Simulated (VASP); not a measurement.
# Ru4C in VASP: relaxation of the atoms with LDA

Aim: the relaxation of the atoms of Ru4C with LDA.

Program: VASP 6.6.1. These are calculated values, not measurements. Logs are shortened: lines on timing, memory, paths and dates and some standing lists are left out, and cuts for length are marked.

## (1) The cell of the first run

The cell holds a slab with vacuum, 5 atoms: a = 2.674 Å, b = 2.674 Å, c = 21.762 Å, α = 90.00°, β = 90.00°, γ = 120.00°.

## (2) Relaxation of the atoms, LDA

File INCAR:

```
SYSTEM = Ru4C
ALGO = Fast ; DIPOL = 0.5 0.5 0.369
EDIFF = 1E-6 ; EDIFFG = -0.025
ENCUT = 520 ; IBRION = 2
IDIPOL = 3 ; ISIF = 2
ISMEAR = 0 ; LASPH = .True.
LCHARG = .False. ; LDIPOL = .True.
LREAL = .False. ; LWAVE = .False.
NELM = 80 ; NSW = 36
PREC = Accurate ; SIGMA = 0.1
```

File KPOINTS:

```
k-points
0
Gamma
  12 12 1
  0 0 0
```

File POSCAR:

```
Ru4C
1.0
    2.6740588508      0.0000000000      0.0000000000
   -1.3370294254      2.3158028960      0.0000000000
    0.0000000000      0.0000000000     21.7622039047
Ru C
4 1
Selective dynamics
Direct
    0.6666666667      0.3333333333      0.1838049132  F F F
    0.3333333333      0.6666666667      0.2809173428  F F F
    0.6666666667      0.3333333333      0.3776317450  F F F
    0.3333333333      0.6666666667      0.4715608745  F F F
    0.3333333333      1.1666666667      0.5303784467  F F T
```

Potentials or basis: VASP PAW LDA potentials, release 64 (Ru_pv, C).

Command:

```bash
> cat potpaw_LDA.64/Ru_pv/POTCAR potpaw_LDA.64/C/POTCAR > POTCAR
> mpirun -np 1 vasp_std > vasp.out
```

OUTCAR:

```text
SYSTEM = Ru4C
   EDIFF = 1E-6
   EDIFFG = -0.025
   ENCUT = 520
   IBRION = 2
   ISIF = 2
   ISMEAR = 0
   LASPH = .True.
   LREAL = .False.
   NELM = 80
   NSW = 36
   PREC = Accurate

 ion  position               nearest neighbor table
   1  0.667  0.333  0.184-   2 2.62   2 2.62   2 2.62
   2  0.333  0.667  0.281-   3 2.61   3 2.61   3 2.61   1 2.62   1 2.62   1 2.62
   3  0.667  0.333  0.378-   4 2.56   4 2.56   4 2.56   2 2.61   2 2.61   2 2.61
   4  0.333  0.667  0.472-   5 1.85   5 1.85   3 2.56   3 2.56   3 2.56   5 2.65   5 2.65
   5  0.333  0.167  0.530-   4 1.85   4 1.85   4 2.65   4 2.65

  LATTYP: Found a hexagonal cell.
 ALAT       =     2.6740588508
 C/A-ratio  =     8.1382666272

  Lattice vectors:

 A1 = (   2.6740588508,   0.0000000000,   0.0000000000)
 A2 = (  -1.3370294254,   2.3158028960,   0.0000000000)
 A3 = (   0.0000000000,   0.0000000000,  21.7622039047)

Analysis of symmetry for initial positions (statically):
=====================================================================
 Subroutine PRICEL returns:
 Original cell was already a primitive cell.

 Routine SETGRP: Setting up the symmetry group for a
 hexagonal supercell.

 Subroutine GETGRP returns: Found  2 space group operations
 (whereof  2 operations were pure point group operations)
 out of a pool of 24 trial point group operations.

The static configuration has the point symmetry C_1h.

Analysis of symmetry for dynamics (positions and initial velocities):
=====================================================================
 Subroutine PRICEL returns:
 Original cell was already a primitive cell.

 Routine SETGRP: Setting up the symmetry group for a
 hexagonal supercell.

 Subroutine GETGRP returns: Found  2 space group operations
 (whereof  2 operations were pure point group operations)
 out of a pool of 24 trial point group operations.

The dynamic configuration has the point symmetry C_1h.

Analysis of constrained symmetry for selective dynamics:
=====================================================================
 Subroutine PRICEL returns:
 Original cell was already a primitive cell.

 Routine SETGRP: Setting up the symmetry group for a
 hexagonal supercell.

 Subroutine GETGRP returns: Found  2 space group operations
 (whereof  2 operations were pure point group operations)
 out of a pool of 24 trial point group operations.

The constrained configuration has the point symmetry C_1h.

 Subroutine INISYM returns: Found  2 space group operations
 (whereof  2 operations are pure point group operations),
 and found     1 'primitive' translations

----------------------------------------------------------------------------------------

                                     Primitive cell

  volume of cell :     134.7645

  direct lattice vectors                    reciprocal lattice vectors
     2.674058851  0.000000000  0.000000000     0.373963348  0.215907840  0.000000000
    -1.337029425  2.315802896  0.000000000     0.000000000  0.431815679  0.000000000
     0.000000000  0.000000000 21.762203905     0.000000000  0.000000000  0.045951228

  length of vectors
     2.674058851  2.674058851 21.762203905     0.431815679  0.431815679  0.045951228

  position of ions in fractional coordinates (direct lattice)
     0.666666667  0.333333333  0.183804913
     0.333333333  0.666666667  0.280917343
     0.666666667  0.333333333  0.377631745
     0.333333333  0.666666667  0.471560874
     0.333333333  0.166666667  0.530378447

  ion indices of the primitive-cell ions
   primitive index   ion index
                 1           1
                 2           2
                 3           3
                 4           4
                 5           5

----------------------------------------------------------------------------------------

 KPOINTS: k-points

Automatic generation of k-mesh.
 Grid dimensions read from file:
 generate k-points for:   12   12    1

 Generating k-lattice:

  Cartesian coordinates                     Fractional coordinates (reciprocal lattice)
     0.031163612  0.017992320  0.000000000     0.083333333  0.000000000  0.000000000
     0.000000000  0.035984640  0.000000000     0.000000000  0.083333333  0.000000000
     0.000000000  0.000000000  0.045951228     0.000000000  0.000000000  1.000000000

  Length of vectors
     0.035984640  0.035984640  0.045951228

  Shift w.r.t. Gamma in fractional coordinates (k-lattice)
     0.000000000  0.000000000  0.000000000

 Subroutine IBZKPT returns following result:
 ===========================================

 Found     43 irreducible k-points:

 Following reciprocal coordinates:
            Coordinates               Weight
  0.000000  0.000000  0.000000      1.000000
  0.083333  0.000000  0.000000      2.000000
  0.000000  0.083333  0.000000      4.000000
  0.166667  0.000000  0.000000      2.000000
  0.000000  0.166667  0.000000      4.000000
  0.250000  0.000000  0.000000      2.000000
[... 16 lines left out ...]
 -0.083333  0.416667  0.000000      4.000000
 -0.416667  0.333333  0.000000      4.000000
 [... further k-points ...]
   k-points           NKPTS =     43   k-points in BZ     NKDIM =     43   number of bands    NBANDS=     36
   number of dos      NEDOS =    301   number of ions     NIONS =      5
   total plane-waves  NPLWV =  64800
   dimension x,y,z NGX =    20 NGY =   20 NGZ =  162
   dimension x,y,z NGXF=    40 NGYF=   40 NGZF=  324
   ions per type =               4   1
   NGX,Y,Z   is equivalent  to a cutoff of  12.43, 12.43, 12.38 a.u.
   NGXF,Y,Z  is equivalent  to a cutoff of  24.87, 24.87, 24.75 a.u.
 SYSTEM =  Ru4C
   PREC   = accura    normal or accurate (medium, high low for compatibility)
   ISTART =      0    job   : 0-new  1-cont  2-samecut
   ICHARG =      2    charge: 1-file 2-atom 10-const
   ISPIN  =      1    spin polarized calculation?
   LNONCOLLINEAR =      F non collinear calculations
   LSORBIT =      F    spin-orbit coupling
   LASPH  =      T    aspherical Exc in radial PAW
   ENCUT  =  520.0 eV  38.22 Ry    6.18 a.u.   4.97  4.97 40.46*2*pi/ulx,y,z
   NELM   =     80;   NELMIN=  2; NELMDL= -5     # of ELM steps
   EDIFF  = 0.1E-05   stopping-criterion for ELM
   LREAL  =      F    real-space projection
   EDIFFG = -.3E-01   stopping-criterion for IOM
   NSW    =     36    number of steps for IOM
   IBRION =      2    ionic relax: 0-MD 1-quasi-New 2-CG
   NFREE  =      1    steps in history (QN), initial steepest desc. (CG)
   ISIF   =      2    stress and relaxation
   ISYM   =      2    0-nonsym 1-usesym 2-fastsym
   POTIM  = 0.5000    time-step for ionic-motion
   TEBEG  =    0.0;   TEEND  =   0.0 temperature during run
   PSTRESS=    0.0 pullay stress
   NELECT =      60.0000    total number of electrons
   NUPDOWN=      -1.0000    fix difference up-down
   EMIN   =  10.00;   EMAX   =-10.00  energy-range for DOS
   EFERMI =   0.00;   METHOD = LEGACY
   ISMEAR =     0;   SIGMA  =   0.10  broadening in eV -4-tet -1-fermi 0-gaus
   EFERMI_NEDOS =   21; number of points for ismear=-14 and -15
   IALGO  =     68    algorithm
   IMIX   =      4    mixing-type and parameters
     AMIX     =   0.40;   BMIX     =  1.00
     AMIX_MAG =   1.60;   BMIX_MAG =  1.00
  volume/ion in A,a.u.               =      26.95       181.89
  Fermi-wavevector in a.u.,A,eV,Ry     =   1.250067  2.362285 21.261397  1.562669
  Thomas-Fermi vector in A             =   2.384079
   LORBIT       =      0    0 simple, 1 ext, 2 COOP (PROOUT), +10 PAW based schemes
   GGA     = CA    functional components
   LHFCALC =     F    Hartree Fock is set to
   AEXX    =    0.0000 exact exchange contribution
   IVDW    =     0    specifies the selected vdW correction
   LEPSILON=     F    determine dielectric tensor
   LRPA    =     F    only Hartree local field effects (RPA)
 conjugate gradient relaxation of ions
 non-spin polarized calculation
 RMM-DIIS sequential band-by-band and
 Gauss-broadening in eV      SIGMA  =   0.10
  energy-cutoff  :      520.00
  volume of cell :      134.76
 maximum number of plane-waves:      3677
   NGX =  9   NGY =  9   NGZ = 81

 dipolmoment           0.000000      0.000000     -0.324028 electrons x Angstroem

--------------------------------------- Ionic step        1  -------------------------------------------

 number of electron      59.9999999 magnetization

 Free energy of the ion-electron system (eV)
  ---------------------------------------------------
  ext. energy  EPLUGINS =         0.00000000
  ---------------------------------------------------
  free energy    TOTEN  =       -47.66949060 eV

  energy without entropy =      -47.65411266  energy(sigma->0) =      -47.66180163

------------------------ aborting loop because EDIFF is reached ----------------------------------------

  FORCE on cell =-STRESS in cart. coord.  units (eV):
  Direction    XX          YY          ZZ          XY          YZ          ZX
  --------------------------------------------------------------------------------------
  -------------------------------------------------------------------------------------
  Total        2.8652978      5.1155977      4.0206100     -1.9488169     -0.3863123     -0.6691127
  in kB       34.0647277     60.8179166     47.7999123    -23.1689412     -4.5927592     -7.9548942
  external PRESSURE =      47.5608522 kB  Pullay stress =       0.0000000 kB
[... 63 lines left out ...]
  energy  without entropy=      -47.6647030703  energy(sigma->0) =      -47.67238576

--------------------------------------- Ionic step        3  -------------------------------------------

 number of electron      59.9999999 magnetization

 dipolmoment           0.000000      0.000000      0.028983 electrons x Angstroem

 Free energy of the ion-electron system (eV)
  ---------------------------------------------------
  ext. energy  EPLUGINS =         0.00000000
  ---------------------------------------------------
  free energy    TOTEN  =       -47.68118622 eV

  energy without entropy =      -47.66579256  energy(sigma->0) =      -47.67348939

 E-fermi :   2.3894     XC(G=0):  -7.1430

 val. band max:        2.3805813932   @ k =   0.2500   0.0833   0.0000
 cond. band min:       2.4041511507   @ k =   0.2500   0.2500   0.0000
 fundamental gap:      0.0235697575
 Fermi energy:         2.3894323292

 k-point     1 :       0.0000    0.0000    0.0000
  band No.  band energies     occupation
      1     -41.5170      2.00000
      2     -41.0523      2.00000
      3     -40.9418      2.00000
      4     -40.5845      2.00000
      5     -40.4570      2.00000
      6     -40.3171      2.00000
[... 925 lines left out ...]
     35       4.3628      0.00000
     36       4.6665      0.00000

 [... further k-points ...]

------------------------ aborting loop because EDIFF is reached ----------------------------------------

 vacuum level on the upper side and lower side of the slab       (xc-potential included)         0.220        -0.656

  FORCE on cell =-STRESS in cart. coord.  units (eV):
  Direction    XX          YY          ZZ          XY          YZ          ZX
  --------------------------------------------------------------------------------------
  -------------------------------------------------------------------------------------
  Total        2.1577620      3.9730621      3.0359768     -1.5720960     -0.3628114     -0.6284078
  in kB       25.6530317     47.2346293     36.0938831    -18.6902118     -4.3133640     -7.4709658
  external PRESSURE =      36.3271813 kB  Pullay stress =       0.0000000 kB

 VOLUME and BASIS-vectors are now :
 -----------------------------------------------------------------------------
  energy-cutoff  :      520.00
  volume of cell :      134.76
      direct lattice vectors                 reciprocal lattice vectors
     2.674058851  0.000000000  0.000000000     0.373963348  0.215907840  0.000000000
    -1.337029425  2.315802896  0.000000000     0.000000000  0.431815679  0.000000000
     0.000000000  0.000000000 21.762203905     0.000000000  0.000000000  0.045951228
[... 11 lines left out ...]
  FREE ENERGIE OF THE ION-ELECTRON SYSTEM (eV)
  ---------------------------------------------------
  free  energy   TOTEN  =       -47.6811862225 eV

  energy  without entropy=      -47.6657925641  energy(sigma->0) =      -47.67348939

 reached required accuracy - stopping structural energy minimisation

 vacuum level on the upper side and lower side of the slab         8.513         7.602
```

Wall time 13 min (1 thread of Oxide Virtual Turin-like, shared host); peak memory 0.27 GiB.

What came out:

| Quantity | Value |
| --- | --- |
| Free energy | -47.6812 eV |
| Energy gained by relaxing | 2.3 meV/atom |
| Ionic steps | 3 |
| Band gap on the k mesh | zero (bands 30 and 31 overlap by 2.33 eV) |

Step by step:
```tsv
step	energy change (eV)	largest force on free atoms (eV/Å)	pressure (GPa)
1	0.0000	0.5862	4.76
2	-0.0106	0.1726	3.99
3	-0.0117	0.0011	3.63
```

Final structure:
```xyz
5
Lattice="2.6741 0.0000 0.0000 -1.3370 2.3158 0.0000 0.0000 0.0000 21.7622" Properties=species:S:1:pos:R:3 pbc="T T T"
Ru    1.3370    0.7719    4.0000
Ru    0.0000    1.5439    6.1134
Ru    1.3370    0.7719    8.2181
Ru    0.0000    1.5439   10.2622
C     0.6685    0.3860   11.5838
```

The gap in the log of VASP goes by the Fermi energy; the results here count the filled bands.